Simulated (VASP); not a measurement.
Set up this calculation in VASP 6.6.1, as the native input.

* Task: single point
* Functional: PBE
* Potentials or basis: VASP PAW PBE potentials, release 64 (In_d, P)
* Cutoff: 500 eV
* k mesh: 6 × 6 × 6
* Occupations: gaussian, width 0.01 eV
* Spin: no spin polarisation
* Dipole correction: no
* Further INCAR settings: ALGO = Normal; EDIFF = 1e-06; NBANDS = 16

The structure of InP lies in POSCAR:

```
InP
1.0
    0.0000000000      2.9537876348      2.9537876348
    2.9537876348      0.0000000000      2.9537876348
    2.9537876348      2.9537876348      0.0000000000
In P
1 1
Direct
    0.0000000000      0.0000000000      0.0000000000
    0.2500000000      0.2500000000      0.2500000000
```

One way to write it, as run:

INCAR

```
PREC     = Accurate       # precision mode
ENCUT    = 500            # plane-wave cutoff, eV
EDIFF    = 1E-6           # SCF threshold, eV
ISMEAR   = 0              # smearing method
SIGMA    = 0.01           # smearing width, eV
LREAL    = F              # projectors in reciprocal space
LASPH    = T              # aspherical terms in the spheres
NELM     = 120            # most SCF steps
ALGO     = Normal         # electronic algorithm
ISIF     = 2              # what is computed and relaxed
LWAVE    = F              # write WAVECAR
LCHARG   = T              # write CHGCAR
GGA      = PE             # functional
LELF     = T              # ELF
LVHAR    = T            
NBANDS   = 16             # bands
GGA_COMPAT= F
```

KPOINTS

```
regular mesh
0
Gamma
  6 6 6
```

Potentials or basis: VASP PAW PBE potentials, release 64 (In_d, P).

Launch:

```sh
$ cat potpaw_PBE.64/In_d/POTCAR potpaw_PBE.64/P/POTCAR > POTCAR
$ mpirun -np 1 vasp_std > vasp.out
```

Results of the run:

| Property | Result |
| --- | --- |
| Pressure | 1.6 GPa |
| Band gap on the k mesh | 0.58 eV, direct |

Caveat: spin-orbit coupling is left out, which moves the levels of the heavy elements.

It took 12 s on 1 thread of Intel(R) Xeon(R) Platinum 8375C CPU @ 2.90GHz (Ice Lake), with other jobs on the host, peak memory 0.17 GiB.
